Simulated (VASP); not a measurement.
A run of VASP 6.6.1 is set up as follows.

The input INCAR:

```
  PREC = Accurate
  ENCUT = 400
  EDIFF = 1E-6
  ISMEAR = -1
  SIGMA = 0.05
  LREAL = False
  LASPH = True
  NELM = 120
  ALGO = Normal
  ISIF = 2
  LWAVE = False
  LCHARG = False
  GGA = PS
  NBANDS = 44
  GGA_COMPAT = False
```

File KPOINTS:

```
Automatic mesh
0
Gamma
  2 2 2
```

POSCAR

```
Ca
1.0
    5.2300000000      0.0000000000      0.0000000000
    0.0000000000      5.2300000000      0.0000000000
    0.0000000000      0.0000000000      5.2300000000
Ca
7
Direct
   -0.0334869981     -0.0318896750      0.2326108987
   -0.0658170172      0.4841770554     -0.0290673040
    0.1137864245      0.4615826004      0.5079996176
    0.4584476099      0.0788456979      0.0340684512
    0.4727697897     -0.0330321224      0.5680168260
    0.4378382409      0.5748420650      0.0188116635
    0.6164619503      0.4654743786      0.5008933078
```

Potentials or basis: VASP PAW PBE potentials, release 64 (Ca_sv).

Launch:

```console
$ cat potpaw_PBE.64/Ca_sv/POTCAR > POTCAR
$ mpirun -np 1 vasp_std > vasp.out
```

Predict the band gap on the k mesh.

zero (bands 35 and 36 overlap by 0.77 eV).

Predict the pressure.

30.8 GPa.

Estimate the largest force.

0.131 eV/Å.

Forces on the atoms (eV/Å):
```
Ca  -0.066  0.053  0.100
Ca   0.078  0.076 -0.034
Ca   0.055 -0.028 -0.026
Ca  -0.084 -0.047  0.052
Ca  -0.074  0.002 -0.084
Ca   0.045 -0.098  0.004
Ca   0.046  0.042 -0.012
```

Caveat: the k points lie up to 0.60 Å⁻¹ apart, too coarse for converged energies and pressures of a metal; the PAW data sets were made with another functional, which shifts forces and pressure a little.

Timing: the PBEsol single point behind this (7 atoms in its input) needed 41 s of wall time on one MPI rank of Intel Xeon 8481C. The host was shared with other jobs.
